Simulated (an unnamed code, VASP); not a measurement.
## SbMo3: VASP beside the unnamed code

The input INCAR:

```
ALGO = Fast ; EDIFF = 1E-6
ENCUT = 520 ; GGA = PE
ISIF = 2 ; ISMEAR = 0
LASPH = True ; LCHARG = False
LREAL = False ; LWAVE = False
NBANDS = 57 ; NELM = 60
PREC = Accurate ; SIGMA = 0.1
```

The input KPOINTS:

```
k-points
0
Gamma
  6 6 4
```

POSCAR

```
SbMo3
1.0
    5.9464224992      0.0000000000      0.0000000000
   -2.9732112496      5.1497529459      0.0000000000
    0.0000000000      0.0000000000      4.7729215429
Sb Mo
2 6
Direct
    0.3333333333      0.6666666667      0.2500000000
    0.6666666667      0.3333333333      0.7500000000
    0.8330000000      0.6660000000      0.2500000000
    0.1670000000      0.8330000000      0.7500000000
    0.3340000000      0.1670000000      0.2500000000
    0.1670000000      0.3340000000      0.7500000000
    0.8330000000      0.1670000000      0.2500000000
    0.6660000000      0.8330000000      0.7500000000
```

Input for the unnamed code:

```yaml
crystal:
  lattice:
    - [5.9464224992, 0.0, 0.0]
    - [-2.9732112496, 5.1497529459, 0.0]
    - [0.0, 0.0, 4.7729215429]
  atoms:
    - { symbol: Sb, position: [0.3333333333, 0.6666666667, 0.25] }
    - { symbol: Sb, position: [0.6666666667, 0.3333333333, 0.75] }
    - { symbol: Mo, position: [0.833, 0.666, 0.25] }
    - { symbol: Mo, position: [0.167, 0.833, 0.75] }
    - { symbol: Mo, position: [0.334, 0.167, 0.25] }
    - { symbol: Mo, position: [0.167, 0.334, 0.75] }
    - { symbol: Mo, position: [0.833, 0.167, 0.25] }
    - { symbol: Mo, position: [0.666, 0.833, 0.75] }
basis:
  ecutwfc: 420
kpoints:
  mp_grid: { grid: [6, 6, 4] }
hamiltonian:
  xc: pbe
scf:
  occupations: { method: gaussian, width: 0.1 }
  lower_state_search: "off"
output:
  forces: true
  stress: true
  eigenvalues: true
```

Alike in both runs: task single point; functional PBE; k mesh 6 × 6 × 4; occupations gaussian, width 0.1 eV; no spin polarisation.

|  | VASP | unnamed code |
| --- | --- | --- |
| version | VASP 6.6.1 | unnamed code |
| potentials or method | VASP PAW PBE potentials, release 64 (Sb, Mo_sv) | scalar-relativistic, plane waves, PAW |
| plane-wave cutoff (eV) | 520 | 420 |
| valence electrons in the cell | 94 | 114 |

```tsv
	VASP	unnamed code	unnamed code less VASP
gap on the k mesh at the Fermi level (eV)	none	none	-
pressure (GPa)	-14.1	-14.3	-0.16
traceless stress, the component that is largest in VASP (GPa)	6.82	6.82	+0.002
rms of the force components (eV/Å)	0.322	0.324	+0.0015
```

Atom by atom the forces differ by 0.002 eV/Å (rms over components). A gap of «none» marks a metal or a gap that the smearing closes. VASP's potentials hold 94 valence electrons a cell and the unnamed code's 114, so a difference there can come from the potentials and not from the codes.

Neither program's run includes spin-orbit coupling.

Time and hardware:

- unnamed code: 10 s of wall time on 1 thread of an Arm Neoverse V2, started by `dft run input.yaml --threads 1 --pin off --max-ram 2560MiB --backend cpu --events-out ev --progress --plain --runs-dir out`.

Each time is that of a single run on a host shared with other jobs, which can slow it. A run may also have computed things that aren't shown. The unnamed code was a development build. These times show the scale of the cost.
